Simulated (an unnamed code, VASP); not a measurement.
## Ta2Bi2O: VASP beside the unnamed code

```xyz
5
Lattice="3.4353 0.0000 0.0000 -1.7177 2.9751 0.0000 0.0000 0.0000 10.7580" Properties=species:S:1:pos:R:3 pbc="T T T"
Ta    0.0000    1.9834    4.3919
Ta    1.7177    0.9917    6.3661
Bi    0.0000    0.0000    1.9918
Bi    0.0000    0.0000    8.7662
O     0.0000    0.0000    5.3790
```

Alike in both runs: functional PBE; k mesh 4 × 4 × 2; occupations gaussian, width 0.15 eV; no spin polarisation.

The unnamed code relaxed the structure, and its values are those at the end. VASP's run is a single point on that final structure, the one shown.

|  | VASP | unnamed code |
| --- | --- | --- |
| version | VASP 6.6.1 | unnamed code |
| potentials or method | VASP PAW PBE potentials, release 64 (Ta_pv, Bi_d, O) | scalar-relativistic, plane waves, PAW |
| plane-wave cutoff (eV) | 520 | 420 |
| valence electrons in the cell | 58 | 62 |

```tsv
	VASP	unnamed code	unnamed code less VASP
gap on the k mesh at the Fermi level (eV)	none	none	-
pressure (GPa)	0.1	0.0	-0.15
rms of the force components (eV/Å)	0.022	0.012	-0.0105
```

A gap of «none» marks a metal or a gap that the smearing closes. With one functional, cell and mesh, what is left measures potentials, basis and numerics. VASP's potentials hold 58 valence electrons a cell and the unnamed code's 62, so a difference there can come from the potentials and not from the codes.

The k mesh is coarse, so the values compare programs but aren't converged. Neither program's run includes spin-orbit coupling.

How long it took:

- unnamed code: 43 s of wall time on 1 thread of an Intel Xeon at 2.7 GHz, started by `dft run input.yaml --threads 1 --pin off --max-ram 2560MiB --backend cpu --events-out ev --progress --plain --runs-dir out`.

Each run was timed once on a shared host, so it is rough. The unnamed code's time covers its whole relaxation, of 17 steps. The unnamed code was a development build. These times show the scale of the cost.
